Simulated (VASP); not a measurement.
# AlFe3 (Fm-3m) in VASP: further runs

Runs on AlFe3. Level: PBEsol. Tasks: single point.

All numbers are computed with VASP 6.6.1; they aren't measurements. Logs are shortened: lines on timing, memory, paths and dates and some standing lists are left out, and cuts for length are marked.

**1. The cell of the first run**

It takes space group Fm-3m (No. 225, cubic). Conventional cell: a = 5.774 Å, b = 5.774 Å, c = 5.774 Å, α = 90.00°, β = 90.00°, γ = 90.00°. Within 3.3 Å of Al (site symmetry m-3m) lie 14 Fe at 2.50 to 2.89 Å. Within 3.3 Å of Fe (site symmetry m-3m) lie 8 Fe at 2.50 Å and 6 Al at 2.89 Å. Fe (site symmetry -43m) has 4 Al at 2.50 Å and 10 Fe at 2.50 to 2.89 Å within 3.3 Å.

**2. Single point, PBEsol, collinear spin**

Input file INCAR:

```
  ALGO = Normal
  EDIFF = 1E-6
  ENCUT = 600
  GGA = PS
  GGA_COMPAT = False
  ISIF = 2
  ISMEAR = -1
  ISPIN = 2
  LASPH = True
  LCHARG = True
  LELF = True
  LMAXMIX = 4
  LORBIT = 11
  LREAL = False
  LVHAR = True
  LWAVE = False
  MAGMOM = -0.08 2.5 1.63 1.63
  NBANDS = 26
  NELM = 200
  NUPDOWN = 5.0
  PREC = Accurate
  SIGMA = 0.1
```

Input file KPOINTS:

```
k-points
0
Gamma
  6 6 6
```

Input file POSCAR:

```
AlFe3
1.0
    0.0000000000      2.8871420000      2.8871420000
    2.8871420000      0.0000000000      2.8871420000
    2.8871420000      2.8871420000      0.0000000000
Al Fe
1 3
Direct
    0.0000000000      0.0000000000      0.0000000000
    0.5000000000      0.5000000000      0.5000000000
    0.2500000000      0.2500000000      0.2500000000
    0.7500000000      0.7500000000      0.7500000000
```

Potentials or basis: VASP PAW PBE potentials, release 64 (Al, Fe).

The run is started by

```
> cat potpaw_PBE.64/Al/POTCAR potpaw_PBE.64/Fe/POTCAR > POTCAR
> mpirun -np 1 vasp_std > vasp.out
```

OUTCAR:

```text
EDIFF = 1E-6
   ENCUT = 600
   GGA = PS
   ISIF = 2
   ISMEAR = -1
   ISPIN = 2
   LASPH = True
   LORBIT = 11
   LREAL = False
   NELM = 200
   NUPDOWN = 5.0
   PREC = Accurate

 ion  position               nearest neighbor table
   1  0.000  0.000  0.000-   4 2.50   4 2.50   3 2.50   3 2.50   4 2.50   3 2.50   4 2.50   3 2.50
                             2 2.89   2 2.89   2 2.89   2 2.89   2 2.89   2 2.89
   2  0.500  0.500  0.500-   3 2.50   3 2.50   4 2.50   4 2.50   4 2.50   4 2.50   3 2.50   3 2.50
                             1 2.89   1 2.89   1 2.89   1 2.89   1 2.89   1 2.89
   3  0.250  0.250  0.250-   1 2.50   1 2.50   2 2.50   2 2.50   2 2.50   2 2.50   1 2.50   1 2.50
                             4 2.89   4 2.89   4 2.89   4 2.89   4 2.89   4 2.89
   4  0.750  0.750  0.750-   2 2.50   2 2.50   1 2.50   1 2.50   2 2.50   1 2.50   2 2.50   1 2.50
                             3 2.89   3 2.89   3 2.89   3 2.89   3 2.89   3 2.89

  LATTYP: Found a face centered cubic cell.
 ALAT       =     5.7742840000

  Lattice vectors:

 A1 = (   0.0000000000,   2.8871420000,   2.8871420000)
 A2 = (   2.8871420000,   0.0000000000,   2.8871420000)
 A3 = (   2.8871420000,   2.8871420000,   0.0000000000)

Analysis of symmetry for initial positions (statically):
=====================================================================
 Subroutine PRICEL returns:
 Original cell was already a primitive cell.

 Routine SETGRP: Setting up the symmetry group for a
 face centered cubic supercell.

 Subroutine GETGRP returns: Found 48 space group operations
 (whereof 48 operations were pure point group operations)
 out of a pool of 48 trial point group operations.

The static configuration has the point symmetry O_h .

Analysis of symmetry for dynamics (positions and initial velocities):
=====================================================================
 Subroutine PRICEL returns:
 Original cell was already a primitive cell.

 Routine SETGRP: Setting up the symmetry group for a
 face centered cubic supercell.

 Subroutine GETGRP returns: Found 48 space group operations
 (whereof 48 operations were pure point group operations)
 out of a pool of 48 trial point group operations.

The dynamic configuration has the point symmetry O_h .

Analysis of structural, dynamic, and magnetic symmetry:
=====================================================================
 Subroutine PRICEL returns:
 Original cell was already a primitive cell.

 Routine SETGRP: Setting up the symmetry group for a
 face centered cubic supercell.

 Subroutine GETGRP returns: Found 48 space group operations
 (whereof 48 operations were pure point group operations)
 out of a pool of 48 trial point group operations.

The overall configuration has the point symmetry O_h .

 Subroutine INISYM returns: Found 48 space group operations
 (whereof 48 operations are pure point group operations),
 and found     1 'primitive' translations

----------------------------------------------------------------------------------------

                                     Primitive cell

  volume of cell :      48.1321

  direct lattice vectors                    reciprocal lattice vectors
     0.000000000  2.887142000  2.887142000    -0.173181645  0.173181645  0.173181645
     2.887142000  0.000000000  2.887142000     0.173181645 -0.173181645  0.173181645
     2.887142000  2.887142000  0.000000000     0.173181645  0.173181645 -0.173181645

  length of vectors
     4.083035373  4.083035373  4.083035373     0.299959408  0.299959408  0.299959408

  position of ions in fractional coordinates (direct lattice)
     0.000000000  0.000000000  0.000000000
     0.500000000  0.500000000  0.500000000
     0.250000000  0.250000000  0.250000000
     0.750000000  0.750000000  0.750000000

  ion indices of the primitive-cell ions
   primitive index   ion index
                 1           1
                 2           2
                 3           3
                 4           4

----------------------------------------------------------------------------------------

 KPOINTS: k-points

Automatic generation of k-mesh.
 Grid dimensions read from file:
 generate k-points for:    6    6    6

 Generating k-lattice:

  Cartesian coordinates                     Fractional coordinates (reciprocal lattice)
    -0.028863607  0.028863607  0.028863607     0.166666667  0.000000000  0.000000000
     0.028863607 -0.028863607  0.028863607     0.000000000  0.166666667  0.000000000
     0.028863607  0.028863607 -0.028863607     0.000000000  0.000000000  0.166666667

  Length of vectors
     0.049993235  0.049993235  0.049993235

  Shift w.r.t. Gamma in fractional coordinates (k-lattice)
     0.000000000  0.000000000  0.000000000

 Subroutine IBZKPT returns following result:
 ===========================================

 Found     16 irreducible k-points:

 Following reciprocal coordinates:
            Coordinates               Weight
  0.000000  0.000000  0.000000      1.000000
  0.166667  0.000000  0.000000      8.000000
  0.333333  0.000000  0.000000      8.000000
  0.500000  0.000000  0.000000      4.000000
  0.166667  0.166667  0.000000      6.000000
  0.333333  0.166667  0.000000     24.000000
[... 8 lines left out ...]
 -0.333333  0.333333  0.166667     24.000000
 -0.333333  0.500000  0.166667     12.000000
   k-points           NKPTS =     16   k-points in BZ     NKDIM =     16   number of bands    NBANDS=     26
   number of dos      NEDOS =    301   number of ions     NIONS =      4
   total plane-waves  NPLWV =  46656
   dimension x,y,z NGX =    36 NGY =   36 NGZ =   36
   dimension x,y,z NGXF=    72 NGYF=   72 NGZF=   72
   ions per type =               1   3
   NGX,Y,Z   is equivalent  to a cutoff of  14.66, 14.66, 14.66 a.u.
   NGXF,Y,Z  is equivalent  to a cutoff of  29.32, 29.32, 29.32 a.u.
 SYSTEM =  unknown system
   PREC   = accura    normal or accurate (medium, high low for compatibility)
   ISTART =      0    job   : 0-new  1-cont  2-samecut
   ICHARG =      2    charge: 1-file 2-atom 10-const
   ISPIN  =      2    spin polarized calculation?
   LNONCOLLINEAR =      F non collinear calculations
   LSORBIT =      F    spin-orbit coupling
   LASPH  =      T    aspherical Exc in radial PAW
   ENCUT  =  600.0 eV  44.10 Ry    6.64 a.u.   8.15  8.15  8.15*2*pi/ulx,y,z
   NELM   =    200;   NELMIN=  2; NELMDL= -5     # of ELM steps
   EDIFF  = 0.1E-05   stopping-criterion for ELM
   LREAL  =      F    real-space projection
   EDIFFG = 0.1E-04   stopping-criterion for IOM
   NSW    =      0    number of steps for IOM
   IBRION =     -1    ionic relax: 0-MD 1-quasi-New 2-CG
   NFREE  =      0    steps in history (QN), initial steepest desc. (CG)
   ISIF   =      2    stress and relaxation
   ISYM   =      2    0-nonsym 1-usesym 2-fastsym
   POTIM  = 0.5000    time-step for ionic-motion
   TEBEG  =    0.0;   TEEND  =   0.0 temperature during run
   PSTRESS=    0.0 pullay stress
   NELECT =      27.0000    total number of electrons
   NUPDOWN=       5.0000    fix difference up-down
   EMIN   =  10.00;   EMAX   =-10.00  energy-range for DOS
   EFERMI =   0.00;   METHOD = LEGACY
   ISMEAR =    -1;   SIGMA  =   0.10  broadening in eV -4-tet -1-fermi 0-gaus
   EFERMI_NEDOS =   21; number of points for ismear=-14 and -15
   IALGO  =     38    algorithm
   IMIX   =      4    mixing-type and parameters
     AMIX     =   0.40;   BMIX     =  1.00
     AMIX_MAG =   1.60;   BMIX_MAG =  1.00
  volume/ion in A,a.u.               =      12.03        81.20
  Fermi-wavevector in a.u.,A,eV,Ry     =   1.350158  2.551429 24.802424  1.822927
  Thomas-Fermi vector in A             =   2.477686
   LORBIT       =     11    0 simple, 1 ext, 2 COOP (PROOUT), +10 PAW based schemes
   GGA     = PS    functional components
   LHFCALC =     F    Hartree Fock is set to
   AEXX    =    0.0000 exact exchange contribution
   IVDW    =     0    specifies the selected vdW correction
   LEPSILON=     F    determine dielectric tensor
   LRPA    =     F    only Hartree local field effects (RPA)
 spin polarized calculation
  energy-cutoff  :      600.00
  volume of cell :       48.13
 maximum number of plane-waves:      1639
 NGX is ok and might be reduce to    36

 number of electron      26.9999993 magnetization       4.9998820

 Free energy of the ion-electron system (eV)
  ---------------------------------------------------
  ext. energy  EPLUGINS =         0.00000000
  ---------------------------------------------------
  free energy    TOTEN  =       -31.52467207 eV

  energy without entropy =      -31.35509629  energy(sigma->0) =      -31.43988418

 E-fermi :   6.6024     XC(G=0): -12.5766

 val. band max:        6.5901412665   @ k =  -0.3333   0.3333   0.1667
 cond. band min:       6.3673314690   @ k =  -0.3333   0.3333   0.0000
 fundamental gap:     -0.2228097975
 Fermi energy:         6.3609165353

 spin component 1

 k-point     1 :       0.0000    0.0000    0.0000
  band No.  band energies     occupation
      1      -2.8834      1.00000
      2       2.6014      1.00000
      3       2.6014      1.00000
      4       3.1917      1.00000
      5       3.1917      1.00000
      6       3.1917      1.00000
[... 437 lines left out ...]
     24      19.2691      0.00000
     25      20.4864      0.00000
 Fermi energy:         6.6024201123

 spin component 2

 k-point     1 :       0.0000    0.0000    0.0000
  band No.  band energies     occupation
      1      -2.8456      1.00000
      2       3.9934      1.00000
      3       3.9934      1.00000
      4       3.9934      1.00000
      5       4.0469      1.00000
      6       4.0470      1.00000
[... 437 lines left out ...]
     24      19.4090      0.00000
     25      20.7025      0.00000
 [bands above 25 left out]

------------------------ aborting loop because EDIFF is reached ----------------------------------------

  FORCE on cell =-STRESS in cart. coord.  units (eV):
  Direction    XX          YY          ZZ          XY          YZ          ZX
  --------------------------------------------------------------------------------------
  -------------------------------------------------------------------------------------
  Total       -4.0623819     -4.0623819     -4.0623819     -0.0000000     -0.0000000      0.0000000
  in kB     -135.2249715   -135.2249715   -135.2249715     -0.0000000     -0.0000000      0.0000000
  external PRESSURE =    -135.2249715 kB  Pullay stress =       0.0000000 kB

 VOLUME and BASIS-vectors are now :
 -----------------------------------------------------------------------------
  energy-cutoff  :      600.00
  volume of cell :       48.13
      direct lattice vectors                 reciprocal lattice vectors
     0.000000000  2.887142000  2.887142000    -0.173181645  0.173181645  0.173181645
     2.887142000  0.000000000  2.887142000     0.173181645 -0.173181645  0.173181645
     2.887142000  2.887142000  0.000000000     0.173181645  0.173181645 -0.173181645

 POSITION                                       TOTAL-FORCE (eV/Angst)
 -----------------------------------------------------------------------------------
      0.00000      0.00000      0.00000         0.000000      0.000000     -0.000000
      2.88714      2.88714      2.88714         0.000000      0.000000     -0.000000
      1.44357      1.44357      1.44357        -0.000000      0.000000      0.000000
      4.33071      4.33071      4.33071        -0.000000     -0.000000     -0.000000
 -----------------------------------------------------------------------------------
    total drift:                                0.000000      0.000000      0.000000

  FREE ENERGIE OF THE ION-ELECTRON SYSTEM (eV)
  ---------------------------------------------------
  free  energy   TOTEN  =       -31.5246720746 eV

  energy  without entropy=      -31.3550962857  energy(sigma->0) =      -31.43988418

 total charge

# of ion       s       p       d       tot
------------------------------------------
    1        0.406   0.420   0.000   0.826
    2        0.472   0.519   6.186   7.177
    3        0.436   0.506   6.342   7.284
    4        0.436   0.506   6.342   7.284
--------------------------------------------------
tot          1.750   1.950  18.870  22.570

 magnetization (x)

# of ion       s       p       d       tot
------------------------------------------
    1       -0.007  -0.041   0.000  -0.048
    2       -0.006  -0.036   2.286   2.244
    3       -0.012  -0.037   1.504   1.454
    4       -0.012  -0.037   1.504   1.454
--------------------------------------------------
tot         -0.037  -0.152   5.294   5.104
```

Wall time 59 s (1 thread of Intel Xeon (Emerald Rapids), shared host); peak memory 0.25 GiB.

Results:

```
Free energy                                           : -31.5247 eV
Pressure                                              : -13.5 GPa
Net moment                                            : 5.00 μB per cell
Site moments                                          : Al -0.05; Fe +2.24, +1.45 (each value once) μB
Valence electrons inside the program's atomic spheres : Al 0.83; Fe 7.18, 7.28 (each value once)
```

Caveat: the cell stands under tension; the PAW data sets were made with another functional, which shifts forces and pressure a little; the total moment is fixed, so each spin has its own Fermi level and the state may be an excited one.

**3. Single point, PBEsol, collinear spin, ferrimagnetic start**

Input file INCAR:

```
  PREC = Accurate
  ENCUT = 600
  EDIFF = 1E-6
  ISMEAR = -1
  SIGMA = 0.1
  LREAL = False
  LASPH = True
  NELM = 200
  ALGO = Normal
  ISIF = 2
  LWAVE = False
  LCHARG = False
  ISPIN = 2
  MAGMOM = -0.01 2.46 1.2 -0.83
  LORBIT = 11
  NUPDOWN = 2.5
  LMAXMIX = 4
  GGA = PS
  NBANDS = 26
  GGA_COMPAT = False
```

Input file KPOINTS:

```
Automatic mesh
0
Gamma
  6 6 6
```

POSCAR is that of step 2.

Potentials or basis: VASP PAW PBE potentials, release 64 (Al, Fe).

The run is started by

```
> cat potpaw_PBE.64/Al/POTCAR potpaw_PBE.64/Fe/POTCAR > POTCAR
> mpirun -np 1 vasp_std > vasp.out
```

Run time: 94 s. Hardware: 1 thread of Intel Xeon 8481C, shared host; peak memory 0.25 GiB.

Results (log left out):

| Item | Value |
| --- | --- |
| Free energy | -31.2262 eV |
| Pressure | -15.6 GPa |
| Net moment | 2.50 μB per cell |
| Site moments | Al -0.00; Fe +2.23, +1.13, -0.85 μB |
| Valence electrons inside the program's atomic spheres | Al 0.83; Fe 7.15, 7.30, 7.28 |

Caveat: the cell stands under tension; the PAW data sets were made with another functional, which shifts forces and pressure a little; the total moment is fixed, so each spin has its own Fermi level and the state may be an excited one.
